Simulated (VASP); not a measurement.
A run of VASP 6.6.1 is set up as follows.

The input INCAR:

```
SYSTEM = Be3Mo
PREC = Accurate
ENCUT = 600
EDIFF = 1E-6
ISMEAR = 0
SIGMA = 0.1
LREAL = .False.
LASPH = .True.
NELM = 120
ALGO = Normal
ISIF = 2
LWAVE = .False.
LCHARG = .True.
GGA = PE
LELF = .True.
LVHAR = .True.
NBANDS = 18
GGA_COMPAT = .False.
```

File KPOINTS:

```
regular mesh
0
Gamma
  14 14 14
  0 0 0
```

File POSCAR:

```
Be3Mo
1.0
    3.4282173241      0.0000000000      0.0000000000
    0.0000000000      3.4282173241      0.0000000000
    0.0000000000      0.0000000000      3.4282173241
Be Mo
3 1
Direct
    0.5000000000      0.5000000000      0.0000000000
    0.0000000000      0.5000000000      0.5000000000
    0.5000000000      0.0000000000      0.5000000000
    0.0000000000      0.0000000000      0.0000000000
```

Potentials or basis: VASP PAW PBE potentials, release 64 (Be, Mo_sv).

Run with:

```sh
$ cat potpaw_PBE.64/Be/POTCAR potpaw_PBE.64/Mo_sv/POTCAR > POTCAR
$ mpirun -np 1 vasp_std > vasp.out
```

Problem. Predict the band gap on the k mesh.

Solution. Zero (bands 10 and 11 overlap by 2.34 eV).

Problem. What does it give for the pressure?

Solution. 0.3 GPa.

The PBE single point behind this (4 atoms in its input) took 61 s on one MPI rank of Intel Xeon 8481C. The host was shared with other jobs, which can slow a run.
